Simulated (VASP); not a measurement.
# La (P6_3/mmc) in VASP: further runs

La is run at these levels: LDA; tasks: relaxation of cell and atoms.

Program: VASP 6.6.1. These are calculated values, not measurements. Logs are shortened: lines on timing, memory, paths and dates and some standing lists are left out, and cuts for length are marked.

## (1) The cell of the first run

The structure is hexagonal, space group P6_3/mmc (No. 194). The conventional cell has a = 2.667 Å, b = 2.667 Å, c = 4.499 Å, α = 90.00°, β = 90.00°, γ = 120.00°. Within 3.5 Å of La (site symmetry -6m2) lie 12 La at 2.67 to 2.73 Å.

## (2) Relaxation of cell and atoms, LDA, target pressure 170 GPa, at which the enthalpy is minimised

Input file INCAR:

```
ALGO = Normal ; EDIFF = 1E-7
EDIFFG = -0.005 ; ENCUT = 600
GGA = CA ; IBRION = 2
ISIF = 3 ; ISMEAR = -1
LASPH = T ; LCHARG = F
LREAL = F ; LWAVE = F
NELM = 80 ; NSW = 32
PREC = Accurate ; PSTRESS = 1700.0
SIGMA = 0.08
```

Input file KPOINTS:

```
k-points
0
Gamma
  16 16 9
```

Input file POSCAR:

```
La
1.0
    2.6671084872      0.0000000000      0.0000000000
   -1.3335542436      2.3097837046      0.0000000000
    0.0000000000      0.0000000000      4.4993465255
La
2
Direct
    0.3333333333      0.6666666667      0.2500000000
    0.6666666667      0.3333333333      0.7500000000
```

Potentials or basis: VASP PAW LDA potentials, release 64 (La).

Launch:

```
$ cat potpaw_LDA.64/La/POTCAR > POTCAR
$ mpirun -np 1 vasp_std > vasp.out
```

OUTCAR:

```text
EDIFF = 1E-7
   EDIFFG = -0.005
   ENCUT = 600
   GGA = CA
   IBRION = 2
   ISIF = 3
   ISMEAR = -1
   LASPH = T
   LREAL = F
   NELM = 80
   NSW = 32
   PREC = Accurate
   PSTRESS = 1700.0

 ion  position               nearest neighbor table
   1  0.333  0.667  0.250-   2 2.73   2 2.73   2 2.73   2 2.73   2 2.73   2 2.73
   2  0.667  0.333  0.750-   1 2.73   1 2.73   1 2.73   1 2.73   1 2.73   1 2.73

  LATTYP: Found a hexagonal cell.
 ALAT       =     2.6671084872
 C/A-ratio  =     1.6869754444

  Lattice vectors:

 A1 = (   2.6671084872,   0.0000000000,   0.0000000000)
 A2 = (  -1.3335542436,   2.3097837046,   0.0000000000)
 A3 = (   0.0000000000,   0.0000000000,   4.4993465255)

Analysis of symmetry for initial positions (statically):
=====================================================================
 Subroutine PRICEL returns:
 Original cell was already a primitive cell.

 Routine SETGRP: Setting up the symmetry group for a
 hexagonal supercell.

 Subroutine GETGRP returns: Found 24 space group operations
 (whereof 12 operations were pure point group operations)
 out of a pool of 24 trial point group operations.

The static configuration has the point symmetry D_3d.
 The point group associated with its full space group is D_6h.

Analysis of symmetry for dynamics (positions and initial velocities):
=====================================================================
 Subroutine PRICEL returns:
 Original cell was already a primitive cell.

 Routine SETGRP: Setting up the symmetry group for a
 hexagonal supercell.

 Subroutine GETGRP returns: Found 24 space group operations
 (whereof 12 operations were pure point group operations)
 out of a pool of 24 trial point group operations.

The dynamic configuration has the point symmetry D_3d.
 The point group associated with its full space group is D_6h.

 Subroutine INISYM returns: Found 24 space group operations
 (whereof 12 operations are pure point group operations),
 and found     1 'primitive' translations

----------------------------------------------------------------------------------------

                                     Primitive cell

  volume of cell :      27.7180

  direct lattice vectors                    reciprocal lattice vectors
     2.667108487  0.000000000  0.000000000     0.374937879  0.216470486  0.000000000
    -1.333554244  2.309783705  0.000000000     0.000000000  0.432940971  0.000000000
     0.000000000  0.000000000  4.499346526     0.000000000  0.000000000  0.222254497

  length of vectors
     2.667108487  2.667108487  4.499346526     0.432940971  0.432940971  0.222254497

  position of ions in fractional coordinates (direct lattice)
     0.333333333  0.666666667  0.250000000
     0.666666667  0.333333333  0.750000000

  ion indices of the primitive-cell ions
   primitive index   ion index
                 1           1
                 2           2

----------------------------------------------------------------------------------------

 KPOINTS: k-points

Automatic generation of k-mesh.
 Grid dimensions read from file:
 generate k-points for:   16   16    9

 Generating k-lattice:

  Cartesian coordinates                     Fractional coordinates (reciprocal lattice)
     0.023433617  0.013529405  0.000000000     0.062500000  0.000000000  0.000000000
     0.000000000  0.027058811  0.000000000     0.000000000  0.062500000  0.000000000
     0.000000000  0.000000000  0.024694944     0.000000000  0.000000000  0.111111111

  Length of vectors
     0.027058811  0.027058811  0.024694944

  Shift w.r.t. Gamma in fractional coordinates (k-lattice)
     0.000000000  0.000000000  0.000000000

 Subroutine IBZKPT returns following result:
 ===========================================

 Found    150 irreducible k-points:

 Following reciprocal coordinates:
            Coordinates               Weight
  0.000000  0.000000  0.000000      1.000000
  0.062500 -0.000000  0.000000      6.000000
  0.125000 -0.000000  0.000000      6.000000
  0.187500  0.000000  0.000000      6.000000
  0.250000 -0.000000  0.000000      6.000000
  0.312500 -0.000000  0.000000      6.000000
[... 16 lines left out ...]
  0.187500  0.187500  0.000000      6.000000
  0.250000  0.187500  0.000000     12.000000
 [... further k-points ...]
   k-points           NKPTS =    150   k-points in BZ     NKDIM =    150   number of bands    NBANDS=     15
   number of dos      NEDOS =    301   number of ions     NIONS =      2
   total plane-waves  NPLWV =  20736
   dimension x,y,z NGX =    24 NGY =   24 NGZ =   36
   dimension x,y,z NGXF=    48 NGYF=   48 NGZF=   72
   ions per type =               2
   NGX,Y,Z   is equivalent  to a cutoff of  14.96, 14.96, 13.30 a.u.
   NGXF,Y,Z  is equivalent  to a cutoff of  29.92, 29.92, 26.60 a.u.
 SYSTEM =  unknown system
   PREC   = accura    normal or accurate (medium, high low for compatibility)
   ISTART =      0    job   : 0-new  1-cont  2-samecut
   ICHARG =      2    charge: 1-file 2-atom 10-const
   ISPIN  =      1    spin polarized calculation?
   LNONCOLLINEAR =      F non collinear calculations
   LSORBIT =      F    spin-orbit coupling
   LASPH  =      T    aspherical Exc in radial PAW
   ENCUT  =  600.0 eV  44.10 Ry    6.64 a.u.   5.33  5.33  8.99*2*pi/ulx,y,z
   NELM   =     80;   NELMIN=  2; NELMDL= -5     # of ELM steps
   EDIFF  = 0.1E-06   stopping-criterion for ELM
   LREAL  =      F    real-space projection
   EDIFFG = -.5E-02   stopping-criterion for IOM
   NSW    =     32    number of steps for IOM
   IBRION =      2    ionic relax: 0-MD 1-quasi-New 2-CG
   NFREE  =      1    steps in history (QN), initial steepest desc. (CG)
   ISIF   =      3    stress and relaxation
   ISYM   =      2    0-nonsym 1-usesym 2-fastsym
   POTIM  = 0.5000    time-step for ionic-motion
   TEBEG  =    0.0;   TEEND  =   0.0 temperature during run
   PSTRESS= 1700.0 pullay stress
   NELECT =      22.0000    total number of electrons
   NUPDOWN=      -1.0000    fix difference up-down
   EMIN   =  10.00;   EMAX   =-10.00  energy-range for DOS
   EFERMI =   0.00;   METHOD = LEGACY
   ISMEAR =    -1;   SIGMA  =   0.08  broadening in eV -4-tet -1-fermi 0-gaus
   EFERMI_NEDOS =   21; number of points for ismear=-14 and -15
   IALGO  =     38    algorithm
   IMIX   =      4    mixing-type and parameters
     AMIX     =   0.40;   BMIX     =  1.00
     AMIX_MAG =   1.60;   BMIX_MAG =  1.00
  volume/ion in A,a.u.               =      13.86        93.53
  Fermi-wavevector in a.u.,A,eV,Ry     =   1.515753  2.864359 31.259503  2.297509
  Thomas-Fermi vector in A             =   2.625235
   LORBIT       =      0    0 simple, 1 ext, 2 COOP (PROOUT), +10 PAW based schemes
   GGA     = CA    functional components
   LHFCALC =     F    Hartree Fock is set to
   AEXX    =    0.0000 exact exchange contribution
   IVDW    =     0    specifies the selected vdW correction
   LEPSILON=     F    determine dielectric tensor
   LRPA    =     F    only Hartree local field effects (RPA)
 conjugate gradient relaxation of ions
 non-spin polarized calculation
  energy-cutoff  :      600.00
  volume of cell :       27.72
 maximum number of plane-waves:       937
 NGX is ok and might be reduce to    24

--------------------------------------- Ionic step        1  -------------------------------------------

 number of electron      22.0000000 magnetization

 Free energy of the ion-electron system (eV)
  ---------------------------------------------------
  ext. energy  EPLUGINS =         0.00000000
  ---------------------------------------------------
  free energy    TOTEN  =        -3.27752401 eV

  energy without entropy =       -3.25362209  energy(sigma->0) =       -3.26557305

------------------------ aborting loop because EDIFF is reached ----------------------------------------

  FORCE on cell =-STRESS in cart. coord.  units (eV):
  Direction    XX          YY          ZZ          XY          YZ          ZX
  --------------------------------------------------------------------------------------
  -------------------------------------------------------------------------------------
  Total       29.3386305     29.3386305     29.3525691      0.0000000      0.0000000      0.0000000
  in kB     1695.8560433   1695.8560433   1696.6617342      0.0000000      0.0000000      0.0000000
  external PRESSURE =      -3.8753931 kB  Pullay stress =    1700.0000000 kB
[... 61 lines left out ...]
  enthalpy is  TOTEN    =        26.1338318489 eV   P V=       29.2678628337

--------------------------------------- Ionic step        3  -------------------------------------------

 number of electron      22.0000000 magnetization

 Free energy of the ion-electron system (eV)
  ---------------------------------------------------
  ext. energy  EPLUGINS =         0.00000000
  ---------------------------------------------------
  free energy    TOTEN  =        -3.26023708 eV

  energy without entropy =       -3.23633982  energy(sigma->0) =       -3.24828845

 E-fermi :  22.4577     XC(G=0): -14.4731

 val. band max:       22.4570390786   @ k =   0.1875   0.0625   0.0000
 cond. band min:      22.4609601339   @ k =   0.3750   0.2500   0.2222
 fundamental gap:      0.0039210552
 Fermi energy:        22.4577342707

 k-point     1 :       0.0000    0.0000    0.0000
  band No.  band energies     occupation
      1     -13.8158      2.00000
      2     -10.0962      2.00000
      3      -0.4962      2.00000
      4      10.6915      2.00000
      5      10.6915      2.00000
      6      11.6975      2.00000
      7      12.3583      2.00000
      8      12.3583      2.00000
      9      20.6568      2.00000
     10      21.7424      1.99974
     11      23.3410      0.00003
     12      24.1679      0.00000
     13      24.1679      0.00000
     14      24.2634      0.00000
     15      24.3231      0.00000
[... 397 lines left out ...]
 k-point    24 :       0.2500    0.1875    0.0000
  band No.  band energies     occupation
      1     -10.6834      2.00000
      2      -8.1225      2.00000
      3       2.4031      2.00000
      4       2.8742      2.00000
      5       3.4160      2.00000
      6       6.2892      2.00000
      7       8.0219      2.00000
      8       8.8809      2.00000
      9      18.4043      2.00000
     10      21.3345      2.00000
     11      22.3993      1.34970
     12      23.2628      0.00009
     13      24.5498      0.00000
     14      25.0974      0.00000
     15      25.8295      0.00000

 [... further k-points ...]

------------------------ aborting loop because EDIFF is reached ----------------------------------------

  FORCE on cell =-STRESS in cart. coord.  units (eV):
  Direction    XX          YY          ZZ          XY          YZ          ZX
  --------------------------------------------------------------------------------------
  -------------------------------------------------------------------------------------
  Total       29.3901686     29.3901686     29.3944521      0.0000000      0.0000000      0.0000000
  in kB     1699.8354093   1699.8354094   1700.0831534      0.0000000      0.0000000      0.0000000
  external PRESSURE =      -0.0820093 kB  Pullay stress =    1700.0000000 kB
[... 17 lines left out ...]
  FREE ENERGIE OF THE ION-ELECTRON SYSTEM (eV)
  ---------------------------------------------------
  free  energy   TOTEN  =        -3.2602370767 eV

  energy  without entropy=       -3.2363398153  energy(sigma->0) =       -3.24828845

  enthalpy is  TOTEN    =        26.1327772995 eV   P V=       29.3930143762

 reached required accuracy - stopping structural energy minimisation
```

Wall time 3.6 min (1 thread of AMD EPYC 7R13 (Zen 3), shared host); peak memory 0.18 GiB.

What came out:

* Free energy: -3.2602 eV
* Relaxed volume: 13.85 Å³/atom
* Relaxed cell: a = 2.667 Å, b = 2.667 Å, c = 4.499 Å, α = 90.00°, β = 90.00°, γ = 120.00°
* Space group after relaxing (to 0.1 Å): P6_3/mmc (No. 194)
* Energy change on relaxing (the run minimises the enthalpy): +8.6 meV/atom
* Ionic steps: 3
* Pressure after relaxing: 170.0 GPa
* Band gap on the k mesh: zero (bands 11 and 12 overlap by 5.00 eV)

The path:
| step | energy change (eV) | largest force (eV/Å) | pressure (GPa) | volume (Å³) |
| --- | --- | --- | --- | --- |
| 1 | 0.0000 | 0.0000 | 169.61 | 27.72 |
| 2 | 0.1435 | 0.0000 | 172.86 | 27.58 |
| 3 | 0.0173 | 0.0000 | 169.99 | 27.70 |

Final structure:
```
La
1.0
     2.66655    0.00000    0.00000
    -1.33327    2.30930    0.00000
     0.00000    0.00000    4.49859
La
2
Cartesian
  0.0000 1.5395 1.1246
  1.3333 0.7698 3.3739
```

Levels at points of the mesh, in eV from the Fermi level:
```
           k point  band 8  band 9  band 10  band 11  band 12  band 13  band 14  band 15
(0.00, 0.00, 0.00)  -10.10   -1.80    -0.72     0.88     1.71     1.71     1.81     1.87
(0.50, 0.00, 0.00)  -12.25   -5.60    -2.88    -0.78     0.93     1.44     1.99     3.37
```

Caveat: the cell is relaxed towards a set pressure, so the run minimises the enthalpy, not the energy; spin-orbit coupling is left out, which moves the levels of the heavy elements.

## (3) Relaxation of cell and atoms, LDA, target pressure 170 GPa, at which the enthalpy is minimised

This run uses another cell than the first one, of 14.29 Å³/atom.

Input file INCAR:

```
SYSTEM = La
  PREC = Accurate
  ENCUT = 600
  EDIFF = 1E-7
  ISMEAR = -1
  SIGMA = 0.08
  LREAL = .FALSE.
  LASPH = .TRUE.
  NELM = 60
  ALGO = Normal
  ISIF = 3
  LWAVE = .FALSE.
  LCHARG = .FALSE.
  IBRION = 2
  NSW = 60
  EDIFFG = -0.005
  PSTRESS = 1700.0
```

Input file KPOINTS:

```
Automatic mesh
0
G
  16 16 9
  0 0 0
```

Input file POSCAR:

```
La
1.0
    2.7314149053      0.0000000000      0.0000000000
   -1.3657074527      2.3654746963      0.0000000000
    0.0000000000      0.0000000000      4.4248921466
La
2
Direct
    0.3333333333      0.6666666667      0.2500000000
    0.6666666667      0.3333333333      0.7500000000
```

Potentials or basis: VASP PAW LDA potentials, release 64 (La).

Launch:

```
$ cat potpaw_LDA.64/La/POTCAR > POTCAR
$ mpirun -np 1 vasp_std > vasp.out
```

OUTCAR:

```text
SYSTEM = La
   PREC = Accurate
   ENCUT = 600
   EDIFF = 1E-7
   ISMEAR = -1
   LREAL = .FALSE.
   LASPH = .TRUE.
   NELM = 60
   ISIF = 3
   IBRION = 2
   NSW = 60
   EDIFFG = -0.005
   PSTRESS = 1700.0

 ion  position               nearest neighbor table
   1  0.333  0.667  0.250-   2 2.72   2 2.72   2 2.72   2 2.72   2 2.72   2 2.72
   2  0.667  0.333  0.750-   1 2.72   1 2.72   1 2.72   1 2.72   1 2.72   1 2.72

  LATTYP: Found a hexagonal cell.
 ALAT       =     2.7314149053
 C/A-ratio  =     1.6200000000

  Lattice vectors:

 A1 = (   2.7314149053,   0.0000000000,   0.0000000000)
 A2 = (  -1.3657074527,   2.3654746963,   0.0000000000)
 A3 = (   0.0000000000,   0.0000000000,   4.4248921466)

Analysis of symmetry for initial positions (statically):
[... 387 lines left out ...]
      1     -13.8159      2.00000
      2     -10.0966      2.00000
      3      -0.4962      2.00000
      4      10.6916      2.00000
      5      10.6916      2.00000
      6      11.6969      2.00000
      7      12.3582      2.00000
      8      12.3582      2.00000
      9      20.6570      2.00000
     10      21.7422      1.99974
     11      23.3409      0.00003
     12      24.1680      0.00000
     13      24.1680      0.00000
     14      24.2626      0.00000
[... 401 lines left out ...]
      2      -8.1228      2.00000
      3       2.4030      2.00000
      4       2.8743      2.00000
      5       3.4158      2.00000
      6       6.2891      2.00000
      7       8.0217      2.00000
      8       8.8808      2.00000
      9      18.4043      2.00000
     10      21.3346      2.00000
     11      22.3989      1.35102
     12      23.2628      0.00008
     13      24.5494      0.00000
     14      25.0971      0.00000
     15      25.8293      0.00000

 [... further k-points ...]

------------------------ aborting loop because EDIFF is reached ----------------------------------------

  FORCE on cell =-STRESS in cart. coord.  units (eV):
  Direction    XX          YY          ZZ          XY          YZ          ZX
  --------------------------------------------------------------------------------------
  -------------------------------------------------------------------------------------
  Total       29.3923600     29.3923600     29.3920193     -0.0000000      0.0000000     -0.0000000
  in kB     1699.9527938   1699.9527939   1699.9330885     -0.0000001      0.0000000     -0.0000000
  external PRESSURE =      -0.0537746 kB  Pullay stress =    1700.0000000 kB
[... 21 lines left out ...]
  energy  without entropy=       -3.2366154930  energy(sigma->0) =       -3.24856412

  enthalpy is  TOTEN    =        26.1326634269 eV   P V=       29.3931761671

 reached required accuracy - stopping structural energy minimisation
```

OSZICAR:

```text
N       E                     dE             d eps       ncg     rms          rms(c)
DAV:   1     0.222223288014E+03    0.22222E+03   -0.83074E+03  4716   0.260E+03
DAV:   2     0.303157030901E+02   -0.19191E+03   -0.18913E+03  7365   0.448E+02
DAV:   3    -0.167194488328E+01   -0.31988E+02   -0.29552E+02  8228   0.199E+02
[... 101 lines left out ...]
DAV:   4    -0.326050401667E+01   -0.75884E-05   -0.23419E-04  7795   0.154E-01    0.259E-02
DAV:   5    -0.326051201394E+01   -0.79973E-05   -0.53005E-05  8802   0.660E-02    0.110E-02
DAV:   6    -0.326051291353E+01   -0.89959E-06   -0.13880E-05  7789   0.555E-02    0.279E-03
DAV:   7    -0.326051274524E+01    0.16829E-06   -0.14769E-06  6302   0.200E-02    0.167E-03
DAV:   8    -0.326051274021E+01    0.50313E-08   -0.66262E-08  5198   0.628E-03
  10 F= 0.26132663E+02 E0= 0.26144612E+02  d E =-.138599E-03
```

CONTCAR:

```text
La
   1.00000000000000
     2.6665351073775843   -0.0000000000219488    0.0000000000000000
    -1.3332675537566125    2.3092871431433450   -0.0000000000000000
    -0.0000000000000000   -0.0000000000000000    4.4986575527693127
  La
     2
Direct
     0.3333333332999970    0.6666666667000030    0.2500000000000000
     0.6666666667000030    0.3333333332999970    0.7500000000000000

  0.00000000E+00  0.00000000E+00  0.00000000E+00
  0.00000000E+00  0.00000000E+00  0.00000000E+00
```

Run time: 11 min. Hardware: 1 thread of AMD EPYC 7R13 (Zen 3), shared host; peak memory 0.2 GiB.

Results:

| Quantity | Value |
| --- | --- |
| Free energy | -3.2605 eV |
| Relaxed volume | 13.85 Å³/atom |
| Relaxed cell | a = 2.667 Å, b = 2.667 Å, c = 4.499 Å, α = 90.00°, β = 90.00°, γ = 120.00° |
| Space group after relaxing (to 0.1 Å) | P6_3/mmc (No. 194) |
| Energy change on relaxing (the run minimises the enthalpy) | +390.6 meV/atom |
| Ionic steps | 10 |
| Pressure after relaxing | 170.0 GPa |
| Band gap on the k mesh | zero (bands 11 and 12 overlap by 5.00 eV) |

The path:
```tsv
step	energy change (eV)	largest force (eV/Å)	pressure (GPa)	volume (Å³)
1	0.0000	0.0000	150.91	28.59
2	12.4394	0.0000	430.25	21.86
3	0.8535	0.0000	171.14	27.65
4	1.0184	0.0000	175.03	27.49
5	1.0866	0.0000	176.63	27.43
6	0.0033	0.0000	151.39	28.64
7	0.8062	0.0000	170.58	27.68
8	0.8199	0.0000	170.88	27.67
9	0.6218	0.0000	166.33	27.85
10	0.7813	0.0000	169.99	27.70
```

Final structure:
```xyz
2
Lattice="2.6665 0.0000 0.0000 -1.3333 2.3093 0.0000 0.0000 0.0000 4.4987" Properties=species:S:1:pos:R:3 pbc="T T T"
La    0.0000    1.5395    1.1247
La    1.3333    0.7698    3.3740
```

Caveat: the cell is relaxed towards a set pressure, so the run minimises the enthalpy, not the energy; spin-orbit coupling is left out, which moves the levels of the heavy elements.
